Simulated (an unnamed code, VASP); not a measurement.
# Cd in VASP and in the unnamed code

The input INCAR:

```
SYSTEM = Cd
  ALGO = Fast
  EDIFF = 1E-6
  ENCUT = 520
  GGA = CA
  ISIF = 2
  ISMEAR = -1
  LASPH = .TRUE.
  LCHARG = .FALSE.
  LREAL = .FALSE.
  LWAVE = .FALSE.
  NBANDS = 12
  NELM = 100
  PREC = Accurate
  SIGMA = 0.05
```

KPOINTS

```
k-points
0
G
  6 6 6
  0 0 0
```

The input POSCAR:

```
Cd
1.0
   -1.7843220000      1.7843220000      1.7843220000
    1.7843220000     -1.7843220000      1.7843220000
    1.7843220000      1.7843220000     -1.7843220000
Cd
1
Direct
    0.0000000000      0.0000000000      0.0000000000
```

input.yaml

```yaml
crystal:
  lattice:
    - [-1.784322, 1.784322, 1.784322]
    - [1.784322, -1.784322, 1.784322]
    - [1.784322, 1.784322, -1.784322]
  atoms:
    - { symbol: Cd, position: [0.0, 0.0, 0.0] }
hamiltonian:
  xc: lda
  pseudopotentials: { kind: paw }
kpoints:
  mp_grid: { grid: [6, 6, 6] }
scf:
  occupations: { method: fermi_dirac, width: 0.05 }
  n_extra_bands: 6
output:
  forces: true
  stress: true
  eigenvalues: true
  dos: { projected: true, de: 0.05, nscf_kmesh: { grid: [9, 9, 9] } }
```

Alike in both runs: functional LDA; k mesh 6 × 6 × 6; occupations fermi-dirac, width 0.05 eV; no spin polarisation.

```csv
,VASP,unnamed code
version,VASP 6.6.1,unnamed code
potentials or method,"VASP PAW LDA potentials, release 64 (Cd)",unnamed-code PAW
plane-wave cutoff (eV),520,420
valence electrons in the cell,12,20
task,single point,projected density of states
```

```csv
,VASP,unnamed code,unnamed code less VASP
gap on the k mesh at the Fermi level (eV),none,none,-
pressure (GPa),-4.0,-4.4,-0.36
```

LDA's correlation is that of Perdew and Zunger in VASP and of Perdew and Wang (1992) in the unnamed code. A gap of «none» marks a metal or a gap that the smearing closes. VASP's potentials hold 12 valence electrons a cell and the unnamed code's 20, so a difference there can come from the potentials and not from the codes.

The k mesh is coarse, so the values compare programs but aren't converged.

Run times:

- unnamed code: 0.55 s of wall time on 2 threads of an Arm Neoverse V2, started by `dft run input.yaml --threads 2 --pin off --max-ram 5632MiB --backend cpu --events-out ev --progress --plain --runs-dir out`.

Each run was timed once on a shared host, so it is rough. A run may also have computed things that aren't shown. The unnamed code was a development build.
